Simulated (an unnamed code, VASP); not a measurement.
CaF2 in VASP and in the unnamed code

Contents of INCAR:

```
PREC     = Accurate       # precision mode
ENCUT    = 600            # plane-wave cutoff, eV
EDIFF    = 1E-6           # SCF threshold, eV
ISMEAR   = 0              # smearing method
SIGMA    = 0.05           # smearing width, eV
LREAL    = F              # projectors in reciprocal space
LASPH    = T              # aspherical terms in the spheres
NELM     = 120            # most SCF steps
ALGO     = Normal         # electronic algorithm
ISIF     = 2              # what is computed and relaxed
LWAVE    = F              # write WAVECAR
LCHARG   = F              # write CHGCAR
GGA      = PE             # functional
NBANDS   = 19             # bands
GGA_COMPAT= F
```

KPOINTS

```
Automatic mesh
0
Gamma
  10 10 10
```

The input POSCAR:

```
CaF2
1.0
    0.0000000000      2.6458419174      2.9104261092
    2.6458419174      0.0000000000      2.9104261092
    2.6458419174      2.6458419174      0.0000000000
Ca F
1 2
Direct
    0.0000000000      0.0000000000      0.0000000000
    0.2500000000      0.2500000000      0.2500000000
    0.7500000000      0.7500000000      0.7500000000
```

Input for the unnamed code:

```yaml
crystal:
  lattice:
    - [0.0, 2.6458419174, 2.9104261092]
    - [2.6458419174, 0.0, 2.9104261092]
    - [2.6458419174, 2.6458419174, 0.0]
  atoms:
    - { symbol: Ca, position: [0.0, 0.0, 0.0] }
    - { symbol: F, position: [0.25, 0.25, 0.25] }
    - { symbol: F, position: [0.75, 0.75, 0.75] }
basis:
  ecutwfc: 420
kpoints:
  mp_grid: { grid: [10, 10, 10] }
hamiltonian:
  xc: pbe
scf:
  occupations: { method: gaussian, width: 0.05 }
output:
  forces: true
  stress: true
  eigenvalues: true
```

Alike in both runs: task single point; functional PBE; k mesh 10 × 10 × 10; occupations gaussian, width 0.05 eV; no spin polarisation.

|  | VASP | unnamed code |
| --- | --- | --- |
| version | VASP 6.6.1 | unnamed code |
| potentials or method | VASP PAW PBE potentials, release 64 (Ca_sv, F), cutoff 600 eV | scalar-relativistic, plane waves, PAW |
| valence electrons in the cell | 24 | 24 |

VASP gave:

| Property | Result |
| --- | --- |
| gap on the k mesh at the Fermi level (eV) | 6.85 |
| least direct gap on the mesh (eV) | 7.09 |
| pressure (GPa) | 2.4 |
| traceless stress, the component that is largest in VASP (GPa) | -7.66 |

Task: Which values does the unnamed code return?

Result: gap on the k mesh at the Fermi level (eV): 6.87; least direct gap on the mesh (eV): 7.11; pressure (GPa): 2.2; traceless stress, the component that is largest in VASP (GPa): -7.74.

Run times:

- unnamed code: 7.6 s of wall time on 1 thread of an Intel Xeon at 2.5 GHz (Skylake/Cascade Lake), started by `dft run input.yaml --threads 1 --pin off --max-ram 2560MiB --backend cpu --events-out ev --progress --plain --runs-dir out`.

Each time is that of a single run on a host shared with other jobs, which can slow it. A run may also have computed things that aren't shown. The unnamed code was a development build. These times show the scale of the cost.
